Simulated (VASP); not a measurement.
# VN in VASP: single point with PBEsol

Aim: the single point of VN with PBEsol.

Program: VASP 6.6.1. These are calculated values, not measurements. Logs are shortened: lines on timing, memory, paths and dates and some standing lists are left out, and cuts for length are marked.

## Step 1: The cell of the first run

The cell holds a slab with vacuum, 16 atoms: a = 2.880 Å, b = 4.073 Å, c = 25.080 Å, α = 90.00°, β = 90.00°, γ = 90.00°.

## Step 2: Single point, PBEsol

INCAR reads:

```
  ALGO = Normal
  DIPOL = 0.5 0.5 0.500
  EDIFF = 1E-6
  ENCUT = 520
  GGA = PS
  GGA_COMPAT = False
  IDIPOL = 3
  ISIF = 2
  ISMEAR = 0
  LASPH = True
  LCHARG = False
  LDIPOL = True
  LREAL = False
  LWAVE = False
  NBANDS = 86
  NELM = 120
  NELMDL = -8
  PREC = Accurate
  SIGMA = 0.1
```

KPOINTS reads:

```
k-points
0
Gamma
  12 9 1
```

POSCAR reads:

```
VN
1.0
    2.8799338822      0.0000000000      0.0000000000
    0.0000000000      4.0728415550      0.0000000000
    0.0000000000      0.0000000000     25.0797685878
V N
8 8
Direct
    0.5000000000      0.5000000000      0.2990458215
    0.0000000000      0.0000000000      0.3564613011
    0.5000000000      0.5000000000      0.4138767806
    0.0000000000      0.0000000000      0.4712922602
    0.5000000000      0.5000000000      0.5287077398
    0.0000000000      0.0000000000      0.5861232194
    0.5000000000      0.5000000000      0.6435386989
    0.0000000000      0.0000000000      0.7009541785
    0.5000000000      0.0000000000      0.2990458215
    0.0000000000      0.5000000000      0.3564613011
    0.5000000000      0.0000000000      0.4138767806
    0.0000000000      0.5000000000      0.4712922602
    0.5000000000      0.0000000000      0.5287077398
    0.0000000000      0.5000000000      0.5861232194
    0.5000000000      0.0000000000      0.6435386989
    0.0000000000      0.5000000000      0.7009541785
```

Potentials or basis: VASP PAW PBE potentials, release 64 (V_sv, N).

Started as:

```sh
cat potpaw_PBE.64/V_sv/POTCAR potpaw_PBE.64/N/POTCAR > POTCAR
mpirun -np 1 vasp_std > vasp.out
```

OUTCAR:

```text
EDIFF = 1E-6
   ENCUT = 520
   GGA = PS
   ISIF = 2
   ISMEAR = 0
   LASPH = True
   LREAL = False
   NELM = 120
   NELMDL = -8
   PREC = Accurate

 ion  position               nearest neighbor table
   1  0.500  0.500  0.299-   9 2.04   9 2.04  10 2.04  10 2.04   3 2.88   2 2.88   2 2.88   2 2.88
                             2 2.88
   2  0.000  0.000  0.356-  11 2.04  11 2.04  10 2.04  10 2.04   9 2.04   9 2.04   4 2.88   3 2.88
                             3 2.88   3 2.88   3 2.88   1 2.88   1 2.88   1 2.88   1 2.88
   3  0.500  0.500  0.414-  10 2.04  10 2.04  11 2.04  11 2.04  12 2.04  12 2.04   1 2.88   2 2.88
                             2 2.88   2 2.88   2 2.88   4 2.88   4 2.88   4 2.88   4 2.88   5 2.88
   4  0.000  0.000  0.471-  12 2.04  12 2.04  13 2.04  13 2.04  11 2.04  11 2.04   2 2.88   5 2.88
                             5 2.88   5 2.88   5 2.88   3 2.88   3 2.88   3 2.88   3 2.88   6 2.88
   5  0.500  0.500  0.529-  13 2.04  13 2.04  12 2.04  12 2.04  14 2.04  14 2.04   7 2.88   4 2.88
                             4 2.88   4 2.88   4 2.88   6 2.88   6 2.88   6 2.88   6 2.88   3 2.88
   6  0.000  0.000  0.586-  15 2.04  15 2.04  14 2.04  14 2.04  13 2.04  13 2.04   8 2.88   7 2.88
                             7 2.88   7 2.88   7 2.88   5 2.88   5 2.88   5 2.88   5 2.88   4 2.88
   7  0.500  0.500  0.644-  14 2.04  14 2.04  15 2.04  15 2.04  16 2.04  16 2.04   5 2.88   6 2.88
                             6 2.88   6 2.88   6 2.88   8 2.88   8 2.88   8 2.88   8 2.88
   8  0.000  0.000  0.701-  16 2.04  16 2.04  15 2.04  15 2.04   6 2.88   7 2.88   7 2.88   7 2.88
                             7 2.88
   9  0.500  0.000  0.299-   1 2.04   1 2.04   2 2.04   2 2.04
  10  0.000  0.500  0.356-   3 2.04   3 2.04   2 2.04   2 2.04   1 2.04   1 2.04
  11  0.500  0.000  0.414-   2 2.04   2 2.04   3 2.04   3 2.04   4 2.04   4 2.04
  12  0.000  0.500  0.471-   4 2.04   4 2.04   5 2.04   5 2.04   3 2.04   3 2.04
  13  0.500  0.000  0.529-   5 2.04   5 2.04   4 2.04   4 2.04   6 2.04   6 2.04
  14  0.000  0.500  0.586-   7 2.04   7 2.04   6 2.04   6 2.04   5 2.04   5 2.04
  15  0.500  0.000  0.644-   6 2.04   6 2.04   7 2.04   7 2.04   8 2.04   8 2.04
  16  0.000  0.500  0.701-   8 2.04   8 2.04   7 2.04   7 2.04

  LATTYP: Found a simple orthorhombic cell.
 ALAT       =     2.8799338822
 B/A-ratio  =     1.4142135624
 C/A-ratio  =     8.7084529068

  Lattice vectors:

 A1 = (   2.8799338822,   0.0000000000,   0.0000000000)
 A2 = (   0.0000000000,   4.0728415550,   0.0000000000)
 A3 = (   0.0000000000,   0.0000000000,  25.0797685878)

Analysis of symmetry for initial positions (statically):
=====================================================================
 Subroutine PRICEL returns:
 Original cell was already a primitive cell.

 Routine SETGRP: Setting up the symmetry group for a
 simple orthorhombic supercell.

 Subroutine GETGRP returns: Found  8 space group operations
 (whereof  4 operations were pure point group operations)
 out of a pool of  8 trial point group operations.

The static configuration has the point symmetry C_2v.
 The point group associated with its full space group is D_2h.

Analysis of symmetry for dynamics (positions and initial velocities):
=====================================================================
 Subroutine PRICEL returns:
 Original cell was already a primitive cell.

 Routine SETGRP: Setting up the symmetry group for a
 simple orthorhombic supercell.

 Subroutine GETGRP returns: Found  8 space group operations
 (whereof  4 operations were pure point group operations)
 out of a pool of  8 trial point group operations.

The dynamic configuration has the point symmetry C_2v.
 The point group associated with its full space group is D_2h.

 Subroutine INISYM returns: Found  8 space group operations
 (whereof  4 operations are pure point group operations),
 and found     1 'primitive' translations

----------------------------------------------------------------------------------------

                                     Primitive cell

  volume of cell :     294.1735

  direct lattice vectors                    reciprocal lattice vectors
     2.879933882  0.000000000  0.000000000     0.347230194  0.000000000  0.000000000
     0.000000000  4.072841555  0.000000000     0.000000000  0.245528825  0.000000000
     0.000000000  0.000000000 25.079768588     0.000000000  0.000000000  0.039872776

  length of vectors
     2.879933882  4.072841555 25.079768588     0.347230194  0.245528825  0.039872776

  position of ions in fractional coordinates (direct lattice)
     0.500000000  0.500000000  0.299045822
     0.000000000  0.000000000  0.356461301
     0.500000000  0.500000000  0.413876781
     0.000000000  0.000000000  0.471292260
     0.500000000  0.500000000  0.528707740
     0.000000000  0.000000000  0.586123219
[... 8 lines left out ...]
     0.500000000  0.000000000  0.643538699
     0.000000000  0.500000000  0.700954178
[... 34 lines left out ...]

  Length of vectors
     0.028935849  0.027280981  0.039872776

  Shift w.r.t. Gamma in fractional coordinates (k-lattice)
     0.000000000  0.000000000  0.000000000

 Subroutine IBZKPT returns following result:
 ===========================================

 Found     35 irreducible k-points:

 Following reciprocal coordinates:
            Coordinates               Weight
  0.000000  0.000000  0.000000      1.000000
  0.083333  0.000000  0.000000      2.000000
  0.166667  0.000000  0.000000      2.000000
  0.250000  0.000000  0.000000      2.000000
  0.333333  0.000000  0.000000      2.000000
  0.416667  0.000000  0.000000      2.000000
[... 16 lines left out ...]
  0.083333  0.333333  0.000000      4.000000
  0.166667  0.333333  0.000000      4.000000
 [... further k-points ...]
   k-points           NKPTS =     35   k-points in BZ     NKDIM =     35   number of bands    NBANDS=     86
   number of dos      NEDOS =    301   number of ions     NIONS =     16
   total plane-waves  NPLWV = 138240
   dimension x,y,z NGX =    24 NGY =   30 NGZ =  192
   dimension x,y,z NGXF=    48 NGYF=   60 NGZF=  384
   ions per type =               8   8
   NGX,Y,Z   is equivalent  to a cutoff of  13.85, 12.25, 12.73 a.u.
   NGXF,Y,Z  is equivalent  to a cutoff of  27.71, 24.49, 25.45 a.u.
 SYSTEM =  unknown system
   PREC   = accura    normal or accurate (medium, high low for compatibility)
   ISTART =      0    job   : 0-new  1-cont  2-samecut
   ICHARG =      2    charge: 1-file 2-atom 10-const
   ISPIN  =      1    spin polarized calculation?
   LNONCOLLINEAR =      F non collinear calculations
   LSORBIT =      F    spin-orbit coupling
   LASPH  =      T    aspherical Exc in radial PAW
   ENCUT  =  520.0 eV  38.22 Ry    6.18 a.u.   5.35  7.57 46.63*2*pi/ulx,y,z
   NELM   =    120;   NELMIN=  2; NELMDL= -8     # of ELM steps
   EDIFF  = 0.1E-05   stopping-criterion for ELM
   LREAL  =      F    real-space projection
[... 7 lines left out ...]
   TEBEG  =    0.0;   TEEND  =   0.0 temperature during run
   PSTRESS=    0.0 pullay stress
   NELECT =     144.0000    total number of electrons
   NUPDOWN=      -1.0000    fix difference up-down
   EMIN   =  10.00;   EMAX   =-10.00  energy-range for DOS
   EFERMI =   0.00;   METHOD = LEGACY
   ISMEAR =     0;   SIGMA  =   0.10  broadening in eV -4-tet -1-fermi 0-gaus
   EFERMI_NEDOS =   21; number of points for ismear=-14 and -15
   IALGO  =     38    algorithm
   IMIX   =      4    mixing-type and parameters
     AMIX     =   0.40;   BMIX     =  1.00
     AMIX_MAG =   1.60;   BMIX_MAG =  1.00
  volume/ion in A,a.u.               =      18.39       124.07
  Fermi-wavevector in a.u.,A,eV,Ry     =   1.290212  2.438148 22.648904  1.664648
  Thomas-Fermi vector in A             =   2.422058
   LORBIT       =      0    0 simple, 1 ext, 2 COOP (PROOUT), +10 PAW based schemes
   GGA     = PS    functional components
   LHFCALC =     F    Hartree Fock is set to
   AEXX    =    0.0000 exact exchange contribution
   IVDW    =     0    specifies the selected vdW correction
   LEPSILON=     F    determine dielectric tensor
   LRPA    =     F    only Hartree local field effects (RPA)
 non-spin polarized calculation
 Gauss-broadening in eV      SIGMA  =   0.10
  energy-cutoff  :      520.00
  volume of cell :      294.17
 maximum number of plane-waves:      7971
 NGX is ok and might be reduce to    24

 dipolmoment           0.000000      0.000000      0.000000 electrons x Angstroem

 number of electron     143.9999992 magnetization

 dipolmoment           0.000000      0.000000     -0.000000 electrons x Angstroem

 Free energy of the ion-electron system (eV)
  ---------------------------------------------------
  ext. energy  EPLUGINS =         0.00000000
  ---------------------------------------------------
  free energy    TOTEN  =      -160.28736938 eV

  energy without entropy =     -160.21971800  energy(sigma->0) =     -160.25354369

 E-fermi :   3.5258     XC(G=0):  -7.3219

 val. band max:        3.5225546638   @ k =   0.0000   0.1111   0.0000
 cond. band min:       3.5285767637   @ k =   0.1667   0.1111   0.0000
 fundamental gap:      0.0060220999
 Fermi energy:         3.5257672359

 k-point     1 :       0.0000    0.0000    0.0000
  band No.  band energies     occupation
      1     -61.6396      2.00000
      2     -61.6238      2.00000
      3     -61.5506      2.00000
      4     -61.5078      2.00000
      5     -61.4779      2.00000
      6     -61.4777      2.00000
[... 2077 lines left out ...]
     83       4.4788      0.00000
     84       4.6261      0.00000

 [... further k-points ...]

 [bands above 84 left out]

------------------------ aborting loop because EDIFF is reached ----------------------------------------

 vacuum level on the upper side and lower side of the slab       (xc-potential included)        -0.212        -0.212

  FORCE on cell =-STRESS in cart. coord.  units (eV):
  Direction    XX          YY          ZZ          XY          YZ          ZX
  --------------------------------------------------------------------------------------
  -------------------------------------------------------------------------------------
  Total       -3.0729615    -14.5948537     -6.9212968      0.0000000      0.0000000      0.0000000
  in kB      -16.7364809    -79.4889521    -37.6959333      0.0000000      0.0000000      0.0000000
  external PRESSURE =     -44.6404554 kB  Pullay stress =       0.0000000 kB

 VOLUME and BASIS-vectors are now :
 -----------------------------------------------------------------------------
  energy-cutoff  :      520.00
  volume of cell :      294.17
      direct lattice vectors                 reciprocal lattice vectors
     2.879933882  0.000000000  0.000000000     0.347230194  0.000000000  0.000000000
     0.000000000  4.072841555  0.000000000     0.000000000  0.245528825  0.000000000
     0.000000000  0.000000000 25.079768588     0.000000000  0.000000000  0.039872776

 POSITION                                       TOTAL-FORCE (eV/Angst)
 -----------------------------------------------------------------------------------
      1.43997      2.03642      7.50000         0.000000      0.000000      3.361545
      0.00000      0.00000      8.93997         0.000000      0.000000     -1.274808
      1.43997      2.03642     10.37993         0.000000      0.000000      0.120647
      0.00000      0.00000     11.81990         0.000000      0.000000     -0.221814
      1.43997      2.03642     13.25987         0.000000      0.000000      0.221814
      0.00000      0.00000     14.69983         0.000000      0.000000     -0.120647
[... 8 lines left out ...]
      1.43997      0.00000     16.13980         0.000000      0.000000      1.462214
      0.00000      2.03642     17.57977         0.000000      0.000000      0.813963
 -----------------------------------------------------------------------------------
    total drift:                                0.000000      0.000000      0.000000

  FREE ENERGIE OF THE ION-ELECTRON SYSTEM (eV)
  ---------------------------------------------------
  free  energy   TOTEN  =      -160.2873693803 eV

  energy  without entropy=     -160.2197180015  energy(sigma->0) =     -160.25354369

 vacuum level on the upper side and lower side of the slab         7.205         7.205
```

Run time: 55 min. Hardware: 1 thread of Intel Xeon Platinum 8375C at 2.90GHz (Ice Lake), shared host; peak memory 0.75 GiB.

What came out:

* Free energy: -160.2874 eV
* Largest force: 3.362 eV/Å
* Band gap on the k mesh: zero (bands 72 and 73 overlap by 0.96 eV)

Forces on the atoms (eV/Å):
```
V    0.000  0.000  3.362
V    0.000  0.000 -1.275
V    0.000  0.000  0.121
V    0.000  0.000 -0.222
V    0.000  0.000  0.222
V    0.000  0.000 -0.121
V    0.000  0.000  1.275
V    0.000  0.000 -3.362
N    0.000  0.000 -0.814
N    0.000  0.000 -1.462
N    0.000  0.000  0.208
N    0.000  0.000 -0.217
N    0.000  0.000  0.217
N    0.000  0.000 -0.208
N    0.000  0.000  1.462
N    0.000  0.000  0.814
```

Levels at points of the mesh, in eV from the Fermi level:
| k point | band 68 | band 69 | band 70 | band 71 | band 72 | band 73 | band 74 | band 75 | band 76 | band 77 |
| --- | --- | --- | --- | --- | --- | --- | --- | --- | --- | --- |
| (0.00, 0.00, 0.00) | -1.15 | -1.09 | -1.07 | -0.68 | -0.63 | -0.51 | -0.46 | -0.22 | -0.09 | 0.08 |
| (0.50, 0.00, 0.00) | -1.78 | -0.91 | -0.91 | -0.13 | -0.13 | 0.18 | 0.18 | 0.76 | 0.76 | 0.83 |

Caveat: the PAW data sets were made with another functional, which shifts forces and pressure a little; the run has no spin polarisation.
